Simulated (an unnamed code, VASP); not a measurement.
**ZnO: VASP beside the unnamed code**

Contents of INCAR:

```
SYSTEM = ZnO
ALGO = Normal
EDIFF = 1E-8
ENCUT = 1000
GGA = PS
GGA_COMPAT = .FALSE.
ISIF = 2
ISMEAR = -1
LASPH = .TRUE.
LCHARG = .FALSE.
LEFG = .TRUE.
LREAL = .FALSE.
LWAVE = .FALSE.
NBANDS = 26
NELM = 120
PREC = Accurate
SIGMA = 0.02
```

The input KPOINTS:

```
k-points
0
G
  5 5 3
  0 0 0
```

Contents of POSCAR:

```
ZnO
1.0
    3.2493080000      0.0000000000      0.0000000000
   -1.6246540000      2.8139832727      0.0000000000
    0.0000000000      0.0000000000      5.2057090000
Zn O
2 2
Direct
    0.3333333333      0.6666666667      0.5000000000
    0.6666666667      0.3333333333      0.0000000000
    0.6666666667      0.3333333333      0.3790100000
    0.3333333333      0.6666666667      0.8790100000
```

Input for the unnamed code:

```yaml
crystal:
  lattice:
    - [3.249308, 0.0, 0.0]
    - [-1.624654, 2.8139832727, 0.0]
    - [0.0, 0.0, 5.205709]
  atoms:
    - { symbol: Zn, position: [0.3333333333, 0.6666666667, 0.5] }
    - { symbol: Zn, position: [0.6666666667, 0.3333333333, 0.0] }
    - { symbol: O, position: [0.6666666667, 0.3333333333, 0.37901] }
    - { symbol: O, position: [0.3333333333, 0.6666666667, 0.87901] }
kpoints:
  mp_grid: { grid: [5, 5, 3] }
scf:
  occupations: { method: fermi_dirac, width: 0.02 }
hamiltonian:
  xc: pbesol
  pseudopotentials: { kind: paw }
output:
  forces: true
  stress: true
  populations: true
  efg:
    quadrupole_moments_barn: { Zn: 0.122, O: -0.02558 }
    contact_densities: true
  write_density: true
  write_potential: true
  elf: true
  volumetric_format: npy
```

Alike in both runs: task electric field gradients; functional PBEsol; k mesh 5 × 5 × 3; occupations fermi-dirac, width 0.02 eV; no spin polarisation.

```csv
,VASP,unnamed code
version,VASP 6.6.1,unnamed code
potentials or method,"VASP PAW PBE potentials, release 64 (Zn, O_h)","plane-wave PAW, scalar-relativistic"
plane-wave cutoff (eV),1000,420
valence electrons in the cell,36,36
```

```csv
,VASP,unnamed code,unnamed code less VASP
rms of the force components (eV/Å),0.037,0.036,-0.0019
size of Vzz on the site where it differs most (V/Å²),1.0,1.1,+0.08
```

VASP's potentials were made for PBE, not for PBEsol. Atom by atom the forces differ by 0.002 eV/Å (rms over components).

The k mesh is coarse, so the values compare programs but aren't converged.

Cost of the runs:

|  | VASP | unnamed code |
| --- | --- | --- |
| wall time | not given | 1.8 s |
| run on | 1 core | 1 thread |
| processor | Intel Xeon Platinum 8259CL (Skylake/Cascade Lake) | Intel Xeon 6975P-C (Granite Rapids) |
| launch command | `mpirun -np 1 vasp_std > vasp.out` | `dft run input.yaml --threads 1 --pin off --max-ram 3072MiB --backend cpu --events-out ev --progress --plain --runs-dir out` |

Each time is that of a single run on a host shared with other jobs, which can slow it. A time includes anything else that the run computed. The unnamed code was a development build. These times show the scale of the cost.
